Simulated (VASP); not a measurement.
# CoO (P6_3/mmc) in VASP: a series of runs

The runs below take CoO through relaxation of cell and atoms, single point, with PBEsol.

Everything below comes from runs of VASP 6.6.1. Logs are shortened: lines on timing, memory, paths and dates and some standing lists are left out, and cuts for length are marked.

## (1) The cell of the first run

The structure is hexagonal, space group P6_3/mmc (No. 194). Conventional cell: a = 2.851 Å, b = 2.851 Å, c = 5.135 Å, α = 90.00°, β = 90.00°, γ = 120.00°. Co (site symmetry -3m) has 6 O at 2.09 Å and 8 Co at 2.57 to 2.85 Å within 2.9 Å. O (site symmetry -6m2) has 6 Co at 2.09 Å and 6 O at 2.85 Å within 2.9 Å.

## (2) Relaxation of cell and atoms, PBEsol

Input file INCAR:

```
ALGO = Normal
EDIFF = 1E-6
EDIFFG = -0.01
ENCUT = 600
GGA = PS
IBRION = 2
ISIF = 3
ISMEAR = 0
LASPH = T
LCHARG = F
LREAL = F
LWAVE = F
NELM = 100
NSW = 80
PREC = Accurate
SIGMA = 0.1
```

Input file KPOINTS:

```
k-points
0
Gamma
  18 18 10
```

Input file POSCAR:

```
CoO
1.0
    2.8512137775      0.0000000000      0.0000000000
   -1.4256068887      2.4692235630      0.0000000000
    0.0000000000      0.0000000000      5.1351941222
Co O
2 2
Direct
    0.0000000000      0.0000000000      0.0000000000
    0.0000000000      0.0000000000      0.5000000000
    0.3333333333      0.6666666667      0.2500000000
    0.6666666667      0.3333333333      0.7500000000
```

Potentials or basis: VASP PAW PBE potentials, release 64 (Co, O).

Command:

```
> cat potpaw_PBE.64/Co/POTCAR potpaw_PBE.64/O/POTCAR > POTCAR
> mpirun -np 1 vasp_std > vasp.out
```

OUTCAR:

```text
EDIFF = 1E-6
   EDIFFG = -0.01
   ENCUT = 600
   GGA = PS
   IBRION = 2
   ISIF = 3
   ISMEAR = 0
   LASPH = T
   LREAL = F
   NELM = 100
   NSW = 80
   PREC = Accurate

 ion  position               nearest neighbor table
   1  0.000  0.000  0.000-   3 2.09   4 2.09   4 2.09   3 2.09   4 2.09   3 2.09   2 2.57   2 2.57

   2  0.000  0.000  0.500-   3 2.09   4 2.09   4 2.09   3 2.09   4 2.09   3 2.09   1 2.57   1 2.57

   3  0.333  0.667  0.250-   1 2.09   2 2.09   1 2.09   2 2.09   1 2.09   2 2.09
   4  0.667  0.333  0.750-   1 2.09   2 2.09   1 2.09   2 2.09   1 2.09   2 2.09

  LATTYP: Found a hexagonal cell.
 ALAT       =     2.8512137775
 C/A-ratio  =     1.8010554532

  Lattice vectors:

 A1 = (   2.8512137775,   0.0000000000,   0.0000000000)
 A2 = (  -1.4256068887,   2.4692235630,   0.0000000000)
 A3 = (   0.0000000000,   0.0000000000,   5.1351941222)

Analysis of symmetry for initial positions (statically):
=====================================================================
 Subroutine PRICEL returns:
 Original cell was already a primitive cell.

 Routine SETGRP: Setting up the symmetry group for a
 hexagonal supercell.

 Subroutine GETGRP returns: Found 24 space group operations
 (whereof 12 operations were pure point group operations)
 out of a pool of 24 trial point group operations.

The static configuration has the point symmetry D_3d.
 The point group associated with its full space group is D_6h.

Analysis of symmetry for dynamics (positions and initial velocities):
=====================================================================
 Subroutine PRICEL returns:
 Original cell was already a primitive cell.

 Routine SETGRP: Setting up the symmetry group for a
 hexagonal supercell.

 Subroutine GETGRP returns: Found 24 space group operations
 (whereof 12 operations were pure point group operations)
 out of a pool of 24 trial point group operations.

The dynamic configuration has the point symmetry D_3d.
 The point group associated with its full space group is D_6h.

 Subroutine INISYM returns: Found 24 space group operations
 (whereof 12 operations are pure point group operations),
 and found     1 'primitive' translations

----------------------------------------------------------------------------------------

                                     Primitive cell

  volume of cell :      36.1532

  direct lattice vectors                    reciprocal lattice vectors
     2.851213777  0.000000000  0.000000000     0.350727823  0.202492803  0.000000000
    -1.425606889  2.469223563  0.000000000     0.000000000  0.404985606  0.000000000
     0.000000000  0.000000000  5.135194122     0.000000000  0.000000000  0.194734605

  length of vectors
     2.851213777  2.851213778  5.135194122     0.404985606  0.404985606  0.194734605

  position of ions in fractional coordinates (direct lattice)
     0.000000000  0.000000000  0.000000000
     0.000000000  0.000000000  0.500000000
     0.333333333  0.666666667  0.250000000
     0.666666667  0.333333333  0.750000000

  ion indices of the primitive-cell ions
   primitive index   ion index
                 1           1
                 2           2
                 3           3
                 4           4

----------------------------------------------------------------------------------------

 KPOINTS: k-points

Automatic generation of k-mesh.
 Grid dimensions read from file:
 generate k-points for:   18   18   10

 Generating k-lattice:

  Cartesian coordinates                     Fractional coordinates (reciprocal lattice)
     0.019484879  0.011249600  0.000000000     0.055555556  0.000000000  0.000000000
     0.000000000  0.022499200  0.000000000     0.000000000  0.055555556  0.000000000
     0.000000000  0.000000000  0.019473461     0.000000000  0.000000000  0.100000000

  Length of vectors
     0.022499200  0.022499200  0.019473461

  Shift w.r.t. Gamma in fractional coordinates (k-lattice)
     0.000000000  0.000000000  0.000000000

 Subroutine IBZKPT returns following result:
 ===========================================

 Found    222 irreducible k-points:

 Following reciprocal coordinates:
            Coordinates               Weight
  0.000000  0.000000  0.000000      1.000000
  0.055556 -0.000000  0.000000      6.000000
  0.111111 -0.000000  0.000000      6.000000
  0.166667  0.000000  0.000000      6.000000
  0.222222  0.000000  0.000000      6.000000
  0.277778  0.000000  0.000000      6.000000
[... 16 lines left out ...]
  0.333333  0.111111  0.000000     12.000000
  0.388889  0.111111  0.000000     12.000000
 [... further k-points ...]
   k-points           NKPTS =    222   k-points in BZ     NKDIM =    222   number of bands    NBANDS=     19
   number of dos      NEDOS =    301   number of ions     NIONS =      4
   total plane-waves  NPLWV =  24192
   dimension x,y,z NGX =    24 NGY =   24 NGZ =   42
   dimension x,y,z NGXF=    48 NGYF=   48 NGZF=   84
   ions per type =               2   2
   NGX,Y,Z   is equivalent  to a cutoff of  13.99, 13.99, 13.60 a.u.
   NGXF,Y,Z  is equivalent  to a cutoff of  27.99, 27.99, 27.19 a.u.
 SYSTEM =  unknown system
   PREC   = accura    normal or accurate (medium, high low for compatibility)
   ISTART =      0    job   : 0-new  1-cont  2-samecut
   ICHARG =      2    charge: 1-file 2-atom 10-const
   ISPIN  =      1    spin polarized calculation?
   LNONCOLLINEAR =      F non collinear calculations
   LSORBIT =      F    spin-orbit coupling
   LASPH  =      T    aspherical Exc in radial PAW
   ENCUT  =  600.0 eV  44.10 Ry    6.64 a.u.   5.69  5.69 10.26*2*pi/ulx,y,z
   NELM   =    100;   NELMIN=  2; NELMDL= -5     # of ELM steps
   EDIFF  = 0.1E-05   stopping-criterion for ELM
   LREAL  =      F    real-space projection
   EDIFFG = -.1E-01   stopping-criterion for IOM
   NSW    =     80    number of steps for IOM
   IBRION =      2    ionic relax: 0-MD 1-quasi-New 2-CG
   NFREE  =      1    steps in history (QN), initial steepest desc. (CG)
   ISIF   =      3    stress and relaxation
   ISYM   =      2    0-nonsym 1-usesym 2-fastsym
   POTIM  = 0.5000    time-step for ionic-motion
   TEBEG  =    0.0;   TEEND  =   0.0 temperature during run
   PSTRESS=    0.0 pullay stress
   NELECT =      30.0000    total number of electrons
   NUPDOWN=      -1.0000    fix difference up-down
   EMIN   =  10.00;   EMAX   =-10.00  energy-range for DOS
   EFERMI =   0.00;   METHOD = LEGACY
   ISMEAR =     0;   SIGMA  =   0.10  broadening in eV -4-tet -1-fermi 0-gaus
   EFERMI_NEDOS =   21; number of points for ismear=-14 and -15
   IALGO  =     38    algorithm
   IMIX   =      4    mixing-type and parameters
     AMIX     =   0.40;   BMIX     =  1.00
     AMIX_MAG =   1.60;   BMIX_MAG =  1.00
  volume/ion in A,a.u.               =       9.04        60.99
  Fermi-wavevector in a.u.,A,eV,Ry     =   1.538389  2.907134 32.200111  2.366641
  Thomas-Fermi vector in A             =   2.644765
   LORBIT       =      0    0 simple, 1 ext, 2 COOP (PROOUT), +10 PAW based schemes
   GGA     = PS    functional components
   LHFCALC =     F    Hartree Fock is set to
   AEXX    =    0.0000 exact exchange contribution
   IVDW    =     0    specifies the selected vdW correction
   LEPSILON=     F    determine dielectric tensor
   LRPA    =     F    only Hartree local field effects (RPA)
 conjugate gradient relaxation of ions
 non-spin polarized calculation
 Gauss-broadening in eV      SIGMA  =   0.10
  energy-cutoff  :      600.00
  volume of cell :       36.15
 maximum number of plane-waves:      1222
 NGX is ok and might be reduce to    24

--------------------------------------- Ionic step        1  -------------------------------------------

 number of electron      30.0000012 magnetization

 Free energy of the ion-electron system (eV)
  ---------------------------------------------------
  ext. energy  EPLUGINS =         0.00000000
  ---------------------------------------------------
  free energy    TOTEN  =       -27.54271229 eV

  energy without entropy =      -27.49586771  energy(sigma->0) =      -27.51929000

------------------------ aborting loop because EDIFF is reached ----------------------------------------

  FORCE on cell =-STRESS in cart. coord.  units (eV):
  Direction    XX          YY          ZZ          XY          YZ          ZX
  --------------------------------------------------------------------------------------
  -------------------------------------------------------------------------------------
  Total       -3.7060252     -3.7060252     -5.8538415     -0.0000000      0.0000000      0.0000000
  in kB     -164.2373354   -164.2373354   -259.4206153     -0.0000000      0.0000000      0.0000000
  external PRESSURE =    -195.9650953 kB  Pullay stress =       0.0000000 kB
[... 137 lines left out ...]
  energy  without entropy=      -27.7279258147  energy(sigma->0) =      -27.74667039

--------------------------------------- Ionic step        5  -------------------------------------------

 number of electron      29.9999997 magnetization

 E-fermi :  10.0320     XC(G=0): -13.5933

 val. band max:       10.0307192026   @ k =   0.5000  -0.0000   0.1000
 cond. band min:      10.0323426710   @ k =   0.2222   0.2222   0.4000
 fundamental gap:      0.0016234684
 Fermi energy:        10.0320222217

 k-point     1 :       0.0000    0.0000    0.0000
  band No.  band energies     occupation
      1     -11.8658      2.00000
      2     -10.4292      2.00000
      3       0.3406      2.00000
      4       3.7115      2.00000
      5       3.7115      2.00000
      6       5.5182      2.00000
[... 11 lines left out ...]
     18      11.4851      0.00000
     19      12.0908      0.00000
[... 655 lines left out ...]
  energy  without entropy=      -27.7389813632  energy(sigma->0) =      -27.75628499

--------------------------------------- Ionic step        9  -------------------------------------------

 number of electron      30.0000003 magnetization

 Free energy of the ion-electron system (eV)
  ---------------------------------------------------
  ext. energy  EPLUGINS =         0.00000000
  ---------------------------------------------------
  free energy    TOTEN  =       -27.77393642 eV

  energy without entropy =      -27.73953760  energy(sigma->0) =      -27.75673701

 E-fermi :   9.9537     XC(G=0): -13.5545

 val. band max:        9.9534365303   @ k =   0.5000  -0.0000   0.1000
 cond. band min:       9.9540931634   @ k =   0.2778   0.2222   0.4000
 fundamental gap:      0.0006566331
 Fermi energy:         9.9536880674

 k-point     1 :       0.0000    0.0000    0.0000
  band No.  band energies     occupation
      1     -11.9008      2.00000
      2     -10.4285      2.00000
      3       0.3460      2.00000
      4       3.5522      2.00000
      5       3.5522      2.00000
      6       5.5490      2.00000
[... 11 lines left out ...]
     18      11.4252      0.00000
     19      11.9752      0.00000
[... 537 lines left out ...]
  FREE ENERGIE OF THE ION-ELECTRON SYSTEM (eV)
  ---------------------------------------------------
  free  energy   TOTEN  =       -27.7739364222 eV

  energy  without entropy=      -27.7395376014  energy(sigma->0) =      -27.75673701

 reached required accuracy - stopping structural energy minimisation
```

Run time: 21 min. Hardware: 1 thread of Intel Xeon 8259CL, shared host; peak memory 0.31 GiB.

What came out:

```
Free energy                           : -27.7739 eV
Relaxed volume                        : 8.30 Å³/atom
Relaxed cell                          : a = 2.812 Å, b = 2.812 Å, c = 4.849 Å, α = 90.00°, β = 90.00°, γ = 120.00°
Space group after relaxing (to 0.1 Å) : P6_3/mmc (No. 194)
Energy gained by relaxing             : 57.8 meV/atom
Ionic steps                           : 9
Pressure after relaxing               : 0.0 GPa
Band gap on the k mesh                : zero (bands 15 and 16 overlap by 0.86 eV)
```

The path:
| step | energy change (eV) | largest force (eV/Å) | pressure (GPa) | volume (Å³) |
| --- | --- | --- | --- | --- |
| 1 | 0.0000 | 0.0000 | -19.60 | 36.15 |
| 2 | -0.0596 | 0.0000 | 23.93 | 30.66 |
| 3 | -0.2227 | 0.0000 | 0.21 | 33.01 |
| 4 | -0.2227 | 0.0000 | 0.62 | 32.95 |
| 5 | -0.2272 | 0.0000 | 0.56 | 33.01 |
| 6 | -0.2309 | 0.0000 | 0.52 | 33.10 |
| 7 | -0.2311 | 0.0000 | 0.58 | 33.12 |
| 8 | -0.2309 | 0.0000 | -0.95 | 33.31 |
| 9 | -0.2312 | 0.0000 | 0.01 | 33.19 |

Final structure:
```cif
data_structure
_symmetry_space_group_name_H-M 'P 1'
_symmetry_Int_Tables_number 1
_cell_length_a 2.8115
_cell_length_b 2.8115
_cell_length_c 4.8490
_cell_angle_alpha 90.000
_cell_angle_beta 90.000
_cell_angle_gamma 120.000
_cell_volume 33.19
loop_
_atom_site_label
_atom_site_type_symbol
_atom_site_fract_x
_atom_site_fract_y
_atom_site_fract_z
_atom_site_occupancy
Co1 Co 0.00000 0.00000 0.00000 1
Co2 Co 0.00000 0.00000 0.50000 1
O1 O 0.33333 0.66667 0.25000 1
O2 O 0.66667 0.33333 0.75000 1
```

Caveat: the PAW data sets were made with another functional, which shifts forces and pressure a little; the run has no spin polarisation; semilocal functionals often make such compounds metallic where correlation or magnetic order opens a gap, which also shifts bond lengths.

## (3) Single point, PBEsol, collinear spin, ferromagnetic start

Input file INCAR:

```
SYSTEM = CoO
PREC = Accurate ; ENCUT = 520
EDIFF = 1E-6 ; ISMEAR = 0
SIGMA = 0.1 ; LREAL = .FALSE.
LASPH = .TRUE. ; NELM = 150
ALGO = Normal ; ISIF = 2
LWAVE = .FALSE. ; LCHARG = .FALSE.
ISPIN = 2 ; MAGMOM = 4.5 4.5 0 0
LORBIT = 11 ; LMAXMIX = 4
GGA = PS ; NBANDS = 27
```

Input file KPOINTS:

```
Automatic mesh
0
G
  18 18 10
  0 0 0
```

Input file POSCAR:

```
CoO
1.0
    2.8512145297      0.0000000000      0.0000000000
   -1.4256072648      2.4692242143      0.0000000000
    0.0000000000      0.0000000000      5.1351937369
Co O
2 2
Direct
    0.0000000000      0.0000000000      0.0000000000
    0.0000000000      0.0000000000      0.5000000000
    0.3333333333      0.6666666667      0.2500000000
    0.6666666667      0.3333333333      0.7500000000
```

Potentials or basis: VASP PAW PBE potentials, release 64 (Co, O).

Command:

```
> cat potpaw_PBE.64/Co/POTCAR potpaw_PBE.64/O/POTCAR > POTCAR
> mpirun -np 1 vasp_std > vasp.out
```

Wall time 7.1 min (1 thread of Intel Xeon (Emerald Rapids), shared host); peak memory 0.41 GiB.

It converged, with:

```yaml
Free_energy: -28.2610 eV
Pressure: -0.8 GPa
Net_moment: 5.79 μB per cell
Site_moments: Co +2.50; O +0.35 μB
Valence_electrons_inside_the_program's_atomic_spheres: Co 7.96; O 4.97
```

Stress tensor (GPa, compression positive):
```
-0.64  0.00  0.00
 0.00 -0.64  0.00
 0.00  0.00 -1.14
```

Levels at points of the mesh, in eV from the Fermi level:
Spin up:
| k point | band 14 | band 15 | band 16 | band 17 | band 18 | band 19 | band 20 | band 21 | band 22 | band 23 |
| --- | --- | --- | --- | --- | --- | --- | --- | --- | --- | --- |
| (0.00, 0.00, 0.00) | -2.35 | -2.35 | -1.72 | 0.04 | 0.04 | 1.28 | 5.85 | 8.81 | 15.60 | 15.60 |
| (0.50, 0.00, 0.00) | -1.97 | -1.94 | -1.61 | 0.03 | 0.12 | 5.86 | 8.33 | 8.64 | 9.24 | 11.41 |
| (0.00, 0.00, 0.50) | -2.74 | -0.95 | -0.95 | -0.95 | -0.95 | 3.95 | 3.95 | 11.13 | 11.13 | 17.03 |
| (0.50, 0.00, 0.50) | -2.02 | -1.08 | -1.08 | -0.91 | -0.91 | 5.88 | 5.88 | 10.01 | 10.01 | 12.36 |
Spin down:
```csv
k point,band 8,band 9,band 10,band 11,band 12,band 13,band 14,band 15,band 16,band 17
"(0.00, 0.00, 0.00)",-2.48,-2.48,-1.06,-1.06,-0.84,-0.84,0.30,0.30,0.73,1.87
"(0.50, 0.00, 0.00)",-3.70,-2.42,-1.16,0.03,0.08,0.24,0.50,0.67,0.84,2.53
"(0.00, 0.00, 0.50)",-3.84,-0.79,-0.79,-0.74,-0.74,-0.74,-0.74,1.42,1.42,1.42
"(0.50, 0.00, 0.50)",-4.41,-1.59,-1.59,0.15,0.15,0.29,0.29,1.45,1.45,1.71
```

Caveat: the PAW data sets were made with another functional, which shifts forces and pressure a little; semilocal functionals often make such compounds metallic where correlation or magnetic order opens a gap, which also shifts bond lengths.
